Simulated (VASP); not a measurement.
Set up this calculation in VASP 6.6.1, as the native input.

| Quantity | Value |
| --- | --- |
| Task | single point |
| Functional | PBE |
| Dispersion | D3(BJ) |
| Potentials or basis | VASP PAW PBE potentials, release 64 (Ge_d, Se) |
| Cutoff | 410 eV |
| k mesh | 7 × 6 × 1 |
| Occupations | gaussian, width 0.05 eV |
| Spin | no spin polarisation |
| Dipole correction | yes |
| Further INCAR settings | ALGO = Normal; EDIFF = 1e-06; NBANDS = 50; NELMDL = -8 |

The structure of GeSe lies in POSCAR:

```
GeSe
1.0
    3.9628572388      0.0000000000      0.0000000000
    0.0000000000      4.2334888418      0.0000000000
    0.0000000000      0.0000000000     22.7020383865
Ge Se
4 4
Direct
    0.7500000000      0.5989649116      0.1996109135
    0.2500000000      0.0989649116      0.3099796131
    1.5000000000      1.3489649116      0.4540701149
    1.0000000000      0.8489649116      0.5634754075
    0.2500000000      0.0174857330      0.1982200859
    0.7500000000      0.5174857330      0.3104693499
    1.0000000000      0.7674857330      0.4527939734
    1.5000000000      1.2674857330      0.5654339584
```

This cell differs from its parent crystal: layers slid over each other, then relaxed in part.

One way to write it, as run:

INCAR

```
SYSTEM = GeSe
PREC = Accurate
ENCUT = 410
EDIFF = 1E-6
ISMEAR = 0
SIGMA = 0.05
LREAL = .FALSE.
LASPH = .TRUE.
NELM = 120
ALGO = Normal
ISIF = 2
LWAVE = .FALSE.
LCHARG = .FALSE.
LDIPOL = .TRUE.
IDIPOL = 3
DIPOL = 0.5 0.5 0.382
GGA = PE
IVDW = 12
NBANDS = 50
GGA_COMPAT = .FALSE.
NELMDL = -8
```

KPOINTS

```
regular mesh
0
G
  7 6 1
  0 0 0
```

Potentials or basis: VASP PAW PBE potentials, release 64 (Ge_d, Se).

The run is started by

```console
$ cat potpaw_PBE.64/Ge_d/POTCAR potpaw_PBE.64/Se/POTCAR > POTCAR
$ mpirun -np 1 vasp_std > vasp.out
```

It gave:

| Item | Value |
| --- | --- |
| Largest force | 0.073 eV/Å |
| Band gap on the k mesh | 1.16 eV (least direct gap 1.43 eV) |
| Dispersion energy per atom | -0.288 eV |

Caveat: the cell differs from its parent crystal (layers slid over each other, then relaxed in part).

Wall time 9.7 min on 1 thread of Oxide Virtual Turin-like Processor, on a shared host, peak memory 0.44 GiB.
